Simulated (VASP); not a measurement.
# Bi2Pb3 (R-3m) in VASP: single point with PBE

Aim: the single point of Bi2Pb3 with PBE.

Everything below comes from runs of VASP 6.6.1. Logs are shortened: lines on timing, memory, paths and dates and some standing lists are left out, and cuts for length are marked.

### Step 1. The cell of the first run

It takes space group R-3m (No. 166, trigonal). Conventional cell: a = 6.700 Å, b = 6.700 Å, c = 15.934 Å, α = 90.00°, β = 90.00°, γ = 120.00°. Within 4.4 Å of Bi (site symmetry -3m) lie 6 Pb at 3.35 Å. Bi (site symmetry -3m) has 6 Pb at 3.29 Å within 4.3 Å. Pb (site symmetry 2/m) has 4 Bi at 3.29 to 3.35 Å and 4 Pb at 3.35 Å within 4.3 Å.

The cell was generated, and may not be a known phase.

### Step 2. Single point, PBE

Input file INCAR:

```
PREC = Accurate
ENCUT = 500
EDIFF = 1E-6
ISMEAR = 0
SIGMA = 0.2
LREAL = False
LASPH = True
NELM = 120
ALGO = Normal
ISIF = 2
LWAVE = False
LCHARG = False
GGA = PE
NBANDS = 44
GGA_COMPAT = False
```

Input file KPOINTS:

```
regular mesh
0
Gamma
  3 3 3
```

Input file POSCAR:

```
Bi2Pb3
1.0
    3.3498111191      1.9340143514      5.3114326677
   -3.3498111191      1.9340143514      5.3114326677
    0.0000000000     -3.8680287027      5.3114326677
Bi Pb
2 3
Direct
    0.0000000000      0.0000000000      0.0000000000
    0.5000000000      0.5000000000      0.5000000000
    0.5000000000      0.5000000000      0.0000000000
    0.0000000000      0.5000000000      0.5000000000
    0.5000000000      0.0000000000      0.5000000000
```

Potentials or basis: VASP PAW PBE potentials, release 64 (Bi_d, Pb_d).

The run is started by

```bash
cat potpaw_PBE.64/Bi_d/POTCAR potpaw_PBE.64/Pb_d/POTCAR > POTCAR
mpirun -np 1 vasp_std > vasp.out
```

OUTCAR:

```text
PREC = Accurate
   ENCUT = 500
   EDIFF = 1E-6
   ISMEAR = 0
   LREAL = False
   LASPH = True
   NELM = 120
   ISIF = 2
   GGA = PE

 ion  position               nearest neighbor table
   1  0.000  0.000  0.000-   3 3.35   3 3.35   4 3.35   4 3.35   5 3.35   5 3.35
   2  0.500  0.500  0.500-   3 3.29   3 3.29   5 3.29   4 3.29   5 3.29   4 3.29
   3  0.500  0.500  0.000-   2 3.29   2 3.29   1 3.35   1 3.35   4 3.35   5 3.35   5 3.35   4 3.35

   4  0.000  0.500  0.500-   2 3.29   2 3.29   5 3.35   5 3.35   1 3.35   3 3.35   3 3.35   1 3.35

   5  0.500  0.000  0.500-   2 3.29   2 3.29   4 3.35   4 3.35   3 3.35   3 3.35   1 3.35   1 3.35

  LATTYP: Found a trigonal (rhomboedric) cell.
 ALAT       =     6.5706135960
 COS(alpha) =     0.4801730645

  Lattice vectors:

 A1 = (   3.3498111191,   1.9340143514,   5.3114326677)
 A2 = (  -3.3498111191,   1.9340143514,   5.3114326677)
 A3 = (   0.0000000000,  -3.8680287027,   5.3114326677)

Analysis of symmetry for initial positions (statically):
=====================================================================
 Subroutine PRICEL returns:
 Original cell was already a primitive cell.

 Routine SETGRP: Setting up the symmetry group for a
 trigonal (rhombohedral) supercell.

 Subroutine GETGRP returns: Found 12 space group operations
 (whereof 12 operations were pure point group operations)
 out of a pool of 12 trial point group operations.

The static configuration has the point symmetry D_3d.

Analysis of symmetry for dynamics (positions and initial velocities):
=====================================================================
 Subroutine PRICEL returns:
 Original cell was already a primitive cell.

 Routine SETGRP: Setting up the symmetry group for a
 trigonal (rhombohedral) supercell.

 Subroutine GETGRP returns: Found 12 space group operations
 (whereof 12 operations were pure point group operations)
 out of a pool of 12 trial point group operations.

The dynamic configuration has the point symmetry D_3d.

 Subroutine INISYM returns: Found 12 space group operations
 (whereof 12 operations are pure point group operations),
 and found     1 'primitive' translations

----------------------------------------------------------------------------------------

                                     Primitive cell

  volume of cell :     206.4633

[... 74 lines left out ...]
   NELM   =    120;   NELMIN=  2; NELMDL= -5     # of ELM steps
   EDIFF  = 0.1E-05   stopping-criterion for ELM
   LREAL  =      F    real-space projection
   EDIFFG = 0.1E-04   stopping-criterion for IOM
   NSW    =      0    number of steps for IOM
   IBRION =     -1    ionic relax: 0-MD 1-quasi-New 2-CG
   NFREE  =      0    steps in history (QN), initial steepest desc. (CG)
   ISIF   =      2    stress and relaxation
   ISYM   =      2    0-nonsym 1-usesym 2-fastsym
   POTIM  = 0.5000    time-step for ionic-motion
   TEBEG  =    0.0;   TEEND  =   0.0 temperature during run
   PSTRESS=    0.0 pullay stress
   NELECT =      72.0000    total number of electrons
   NUPDOWN=      -1.0000    fix difference up-down
   EMIN   =  10.00;   EMAX   =-10.00  energy-range for DOS
   EFERMI =   0.00;   METHOD = LEGACY
   ISMEAR =     0;   SIGMA  =   0.20  broadening in eV -4-tet -1-fermi 0-gaus
   EFERMI_NEDOS =   21; number of points for ismear=-14 and -15
   IALGO  =     38    algorithm
   IMIX   =      4    mixing-type and parameters
     AMIX     =   0.40;   BMIX     =  1.00
     AMIX_MAG =   1.60;   BMIX_MAG =  1.00
  volume/ion in A,a.u.               =      41.29       278.66
  Fermi-wavevector in a.u.,A,eV,Ry     =   1.152315  2.177560 18.066233  1.327831
  Thomas-Fermi vector in A             =   2.288967
   LORBIT       =      0    0 simple, 1 ext, 2 COOP (PROOUT), +10 PAW based schemes
   GGA     = PE    functional components
   LHFCALC =     F    Hartree Fock is set to
   AEXX    =    0.0000 exact exchange contribution
   IVDW    =     0    specifies the selected vdW correction
   LEPSILON=     F    determine dielectric tensor
   LRPA    =     F    only Hartree local field effects (RPA)
 non-spin polarized calculation
 Gauss-broadening in eV      SIGMA  =   0.20
  energy-cutoff  :      500.00
  volume of cell :      206.46
 maximum number of plane-waves:      5261
   NGX = 23   NGY = 23   NGZ = 23

 number of electron      72.0000015 magnetization

 Free energy of the ion-electron system (eV)
  ---------------------------------------------------
  ext. energy  EPLUGINS =         0.00000000
  ---------------------------------------------------
  free energy    TOTEN  =       -17.41197285 eV

  energy without entropy =      -17.34673222  energy(sigma->0) =      -17.37935254

 E-fermi :   4.2354     XC(G=0):  -8.5162

 val. band max:        3.8964828193   @ k =   0.3333   0.3333   0.0000
 cond. band min:       4.2372497641   @ k =   0.3333   0.0000   0.0000
 fundamental gap:      0.3407669448
 Fermi energy:         4.2353883854

 k-point     1 :       0.0000    0.0000    0.0000
  band No.  band energies     occupation
      1     -18.6009      2.00000
      2     -18.5996      2.00000
      3     -18.5996      2.00000
      4     -18.5862      2.00000
      5     -18.5862      2.00000
      6     -17.9786      2.00000
[... 271 lines left out ...]
     43       8.2514      0.00000
     44       8.8132      0.00000

------------------------ aborting loop because EDIFF is reached ----------------------------------------

  FORCE on cell =-STRESS in cart. coord.  units (eV):
  Direction    XX          YY          ZZ          XY          YZ          ZX
  --------------------------------------------------------------------------------------
  -------------------------------------------------------------------------------------
  Total       -0.0458425     -0.0458425      0.2162574      0.0000000      0.0000000      0.0000000
  in kB       -0.3557426     -0.3557426      1.6781806      0.0000000      0.0000000      0.0000000
  external PRESSURE =       0.3222318 kB  Pullay stress =       0.0000000 kB

 VOLUME and BASIS-vectors are now :
 -----------------------------------------------------------------------------
  energy-cutoff  :      500.00
  volume of cell :      206.46
      direct lattice vectors                 reciprocal lattice vectors
     3.349811119  1.934014351  5.311432668     0.149262147  0.086176541  0.062757707
    -3.349811119  1.934014351  5.311432668    -0.149262147  0.086176541  0.062757707
     0.000000000 -3.868028703  5.311432668     0.000000000 -0.172353082  0.062757707

 POSITION                                       TOTAL-FORCE (eV/Angst)
 -----------------------------------------------------------------------------------
      0.00000      0.00000      0.00000         0.000000     -0.000000      0.000000
      0.00000      0.00000      7.96715         0.000000      0.000000     -0.000000
      0.00000      1.93401      5.31143         0.000000     -0.000000     -0.000000
     -1.67491     -0.96701      5.31143        -0.000000     -0.000000      0.000000
      1.67491     -0.96701      5.31143        -0.000000      0.000000      0.000000
 -----------------------------------------------------------------------------------
    total drift:                               -0.000000      0.000000     -0.000000

  FREE ENERGIE OF THE ION-ELECTRON SYSTEM (eV)
  ---------------------------------------------------
  free  energy   TOTEN  =       -17.4119728543 eV

  energy  without entropy=      -17.3467322204  energy(sigma->0) =      -17.37935254
```

OSZICAR:

```text
N       E                     dE             d eps       ncg     rms          rms(c)
DAV:   1     0.865244783055E+03    0.86524E+03   -0.34764E+04   528   0.179E+03
DAV:   2     0.832447335217E+02   -0.78200E+03   -0.77150E+03   528   0.511E+02
DAV:   3    -0.123586488152E+02   -0.95603E+02   -0.94348E+02   620   0.217E+02
DAV:   4    -0.173164829651E+02   -0.49578E+01   -0.49403E+01   624   0.556E+01
DAV:   5    -0.175589971836E+02   -0.24251E+00   -0.24249E+00   856   0.114E+01    0.158E+00
DAV:   6    -0.174222333790E+02    0.13676E+00   -0.44182E-01   644   0.381E+00    0.720E-01
DAV:   7    -0.174117305071E+02    0.10503E-01   -0.93934E-02   624   0.183E+00    0.351E-01
DAV:   8    -0.174112605938E+02    0.46991E-03   -0.12233E-02   672   0.712E-01    0.147E-01
DAV:   9    -0.174118311790E+02   -0.57059E-03   -0.28050E-03   600   0.275E-01    0.556E-02
DAV:  10    -0.174119547891E+02   -0.12361E-03   -0.83592E-04   572   0.211E-01    0.173E-02
DAV:  11    -0.174119642329E+02   -0.94438E-05   -0.16332E-04   624   0.669E-02    0.810E-03
DAV:  12    -0.174119712943E+02   -0.70614E-05   -0.39085E-05   528   0.321E-02    0.224E-03
DAV:  13    -0.174119724860E+02   -0.11918E-05   -0.53681E-06   496   0.147E-02    0.125E-03
DAV:  14    -0.174119728543E+02   -0.36822E-06   -0.74647E-07   332   0.582E-03
   1 F= -.17411973E+02 E0= -.17379353E+02  d E =-.652406E-01
```

Wall time 46 s (1 thread of Intel Xeon (Emerald Rapids), shared host); peak memory 0.32 GiB.

What came out:

```
Free energy            : -17.4120 eV
Pressure               : 0.0 GPa
Band gap on the k mesh : zero (bands 36 and 37 overlap by 0.18 eV)
```

Stress tensor (GPa, compression positive):
```
-0.04  0.00  0.00
 0.00 -0.04  0.00
 0.00  0.00  0.17
```

Levels at points of the mesh, in eV from the Fermi level:
| k point | band 32 | band 33 | band 34 | band 35 | band 36 | band 37 | band 38 | band 39 | band 40 | band 41 |
| --- | --- | --- | --- | --- | --- | --- | --- | --- | --- | --- |
| (0.00, 0.00, 0.00) | -3.67 | -3.67 | -2.05 | -1.28 | -1.28 | 0.05 | 2.88 | 3.45 | 3.45 | 4.05 |

Caveat: the k points lie up to 0.38 Å⁻¹ apart; spin-orbit coupling is left out, which moves the levels of the heavy elements.

The gap in the log of VASP goes by the Fermi energy; the results here count the filled bands.